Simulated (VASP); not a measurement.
Wanted: the native input for a VASP 6.6.1 run.

```
Task                   : single point
Functional             : PBE
Potentials or basis    : VASP PAW PBE potentials, release 64 (Li_sv, H)
Cutoff                 : 650 eV
k mesh                 : 2 × 2 × 2, shifted
Occupations            : fermi-dirac, width 0.0388 eV
Spin                   : no spin polarisation
Dipole correction      : no
Further INCAR settings : LREAL = Auto; ALGO = Normal; EDIFF = 1e-06; NBANDS = 30; ISYM = -1
```

The structure of LiH lies in POSCAR:

```
LiH
1.0
   -4.0785050826     -4.0785050826      0.0000000000
   -4.0785050826      0.0000000000     -4.0785050826
    0.0000000000     -4.0785050826     -4.0785050826
Li H
8 8
Direct
    0.4746104175      0.4965044689      0.5242803323
   -0.0004364344      0.5140206908      0.4892537730
    0.5124354286     -0.0047025809      0.4794191647
   -0.0177129852      0.0017571389      0.5132541109
    0.4728686028      0.5225980983      0.0206281464
   -0.0205789862      0.5059283875      0.0517796339
    0.4845632064      0.0134145965     -0.0080550347
   -0.0148634117     -0.0058194117     -0.0039881034
    0.2191886443      0.2065148830      0.2502304102
    0.7139520341      0.2834590068      0.2761739846
    0.2193592951      0.7674522740      0.2616272331
    0.7476266275      0.7435952484      0.2339013881
    0.2536088540      0.2506651283      0.6935685852
    0.7652376145      0.2643916038      0.7098673267
    0.1953400778      0.7468051255      0.7777674505
    0.7450818225      0.7049666340      0.7595917958
```

This cell differs from its parent crystal: dynamics (nvt langevin) at 450 K, volume x 1.01, from the last frame before.

The input as run:

INCAR

```
  ALGO = Normal
  EDIFF = 1E-6
  ENCUT = 650
  GGA = PE
  GGA_COMPAT = False
  ISIF = 2
  ISMEAR = -1
  ISYM = -1
  LASPH = True
  LCHARG = False
  LREAL = Auto
  LWAVE = False
  NBANDS = 30
  NELM = 120
  PREC = Accurate
  SIGMA = 0.0388
```

KPOINTS

```
explicit points
4
Reciprocal
  0.25000000   0.25000000   0.25000000 2
  0.25000000   0.25000000   0.75000000 2
  0.25000000   0.75000000   0.25000000 2
  0.25000000   0.75000000   0.75000000 2
```

Potentials or basis: VASP PAW PBE potentials, release 64 (Li_sv, H).

Run with:

```console
$ cat potpaw_PBE.64/Li_sv/POTCAR potpaw_PBE.64/H/POTCAR > POTCAR
$ mpirun -np 1 vasp_std > vasp.out
```

It gave:

| Item | Value |
| --- | --- |
| Pressure | -1.0 GPa |
| Largest force | 0.865 eV/Å |
| Band gap on the k mesh | 4.11 eV |

Caveat: the atoms stand as in a frame of molecular dynamics; a shifted mesh leaves out Γ, where band edges can lie.

Run time: 52 s on 1 thread of Intel(R) Xeon(R) Platinum 8488C (Sapphire Rapids), on a shared host, peak memory 0.31 GiB.
